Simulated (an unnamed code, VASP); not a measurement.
## SiRu: VASP beside the unnamed code

```xyz
2
Lattice="2.9074 0.0000 0.0000 0.0000 2.9074 0.0000 0.0000 0.0000 2.9074" Properties=species:S:1:pos:R:3 pbc="T T T"
Si    0.0000    0.0000    0.0000
Ru    1.4537    1.4537    1.4537
```

Alike in both runs: functional PBEsol; k mesh 8 × 8 × 8; occupations gaussian, width 0.1 eV; no spin polarisation.

The unnamed code relaxed the structure, and its values are those at the end. VASP's run is a single point on that final structure, the one shown.

|  | VASP | unnamed code |
| --- | --- | --- |
| version | VASP 6.6.1 | unnamed code |
| potentials or method | VASP PAW PBE potentials, release 64 (Si, Ru_pv), cutoff 500 eV | scalar-relativistic, plane waves, PAW |
| valence electrons in the cell | 18 | 20 |

VASP gave:

| Quantity | Value |
| --- | --- |
| gap on the k mesh at the Fermi level (eV) | none |
| pressure (GPa) | 0.5 |

Estimate the unnamed code's values.

gap on the k mesh at the Fermi level (eV): none; pressure (GPa): 0.2.

VASP's potentials were made for PBE, not for PBEsol. A gap of «none» marks a metal or a gap that the smearing closes. VASP's potentials hold 18 valence electrons a cell and the unnamed code's 20, so a difference there can come from the potentials and not from the codes.

Cost of the runs:

|  | VASP | unnamed code |
| --- | --- | --- |
| wall time | not given | 4.8 s |
| run on | 1 core | 1 thread |
| processor | AMD EPYC 7R43 (Zen 3) | Arm Neoverse V1 |
| launch command | `mpirun -np 1 vasp_std > vasp.out` | `dft run input.yaml --threads 1 --pin off --max-ram 2560MiB --backend cpu --events-out ev --progress --plain --runs-dir out` |

Each run was timed once on a host shared with other jobs, which can slow it. The unnamed code's time covers its whole relaxation, of 5 steps. The unnamed code was a development build.
